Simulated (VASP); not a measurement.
Set up this calculation in VASP 6.6.1, as the native input.

```yaml
Task: relaxation of cell and atoms
Functional: PBEsol
Potentials_or_basis: VASP PAW PBE potentials, release 64 (Sc_sv, Al, N)
Cutoff: 600 eV
k_mesh: 4 × 4 × 4
Occupations: gaussian, width 0.1 eV
Spin: no spin polarisation
Dipole_correction: no
Further_INCAR_settings: LREAL = Auto; ALGO = Normal; EDIFF = 1e-07; IBRION = 2; EDIFFG = -0.05; NSW = 100; ISIF = 3
```

The structure of ScAl7N8 lies in POSCAR:

```
ScAl7N8
1.0
    3.1667500000      0.0000000000      5.0217500000
    3.1667500000      0.0000000000     -5.0217500000
   -3.1667500000      5.4849718949      0.0000000000
Sc Al N
1 7 8
Direct
    0.1666666700      0.1666666700      0.3333333300
    0.1666666700      0.1666666700      0.8333333300
    0.6666666700      0.6666666700      0.3333333300
    0.6666666700      0.6666666700      0.8333333300
    0.0833333300      0.5833333300      0.1666666700
    0.5833333300      0.0833333300      0.1666666700
    0.0833333300      0.5833333300      0.6666666700
    0.5833333300      0.0833333300      0.6666666700
    0.3576666700      0.9756666700      0.3333333300
    0.8576666700      0.4756666700      0.3333333300
    0.3576666700      0.9756666700      0.8333333300
    0.8576666700      0.4756666700      0.8333333300
    0.2743333300      0.3923333300      0.1666666700
    0.2743333300      0.3923333300      0.6666666700
    0.7743333300      0.8923333300      0.1666666700
    0.7743333300      0.8923333300      0.6666666700
```

One way to write it, as run:

INCAR

```
SYSTEM = ScAl7N8
  PREC = Accurate
  ENCUT = 600
  EDIFF = 1E-7
  ISMEAR = 0
  SIGMA = 0.1
  LREAL = Auto
  LASPH = .TRUE.
  NELM = 100
  ALGO = Normal
  ISIF = 3
  LWAVE = .FALSE.
  LCHARG = .FALSE.
  GGA = PS
  IBRION = 2
  NSW = 100
  EDIFFG = -0.05
```

KPOINTS

```
Automatic mesh
0
G
  4 4 4
  0 0 0
```

Potentials or basis: VASP PAW PBE potentials, release 64 (Sc_sv, Al, N).

Command:

```bash
$ cat potpaw_PBE.64/Sc_sv/POTCAR potpaw_PBE.64/Al/POTCAR potpaw_PBE.64/N/POTCAR > POTCAR
$ mpirun -np 1 vasp_std > vasp.out
```

It gave:

```yaml
Relaxed_volume: 10.89 Å³/atom
Relaxed_cell: a = 5.928 Å, b = 5.928 Å, c = 6.337 Å, α = 105.38°, β = 105.54°, γ = 115.46°
Space_group_after_relaxing_to_0.1_Å: Cm (No. 8)
Energy_gained_by_relaxing: 45.8 meV/atom
Ionic_steps: 10
Pressure_after_relaxing: 0.1 GPa
Largest_force_after_relaxing: 0.028 eV/Å
Band_gap_on_the_k_mesh: 3.95 eV
```

Caveat: the PAW data sets were made with another functional, which shifts forces and pressure a little; the relaxation stopped at a loose force limit of 0.05 eV/Å, so its end isn't a converged minimum.

It took 30 min on 1 thread of Intel(R) Xeon(R) 6975P-C (Granite Rapids), on a shared host, peak memory 0.46 GiB.
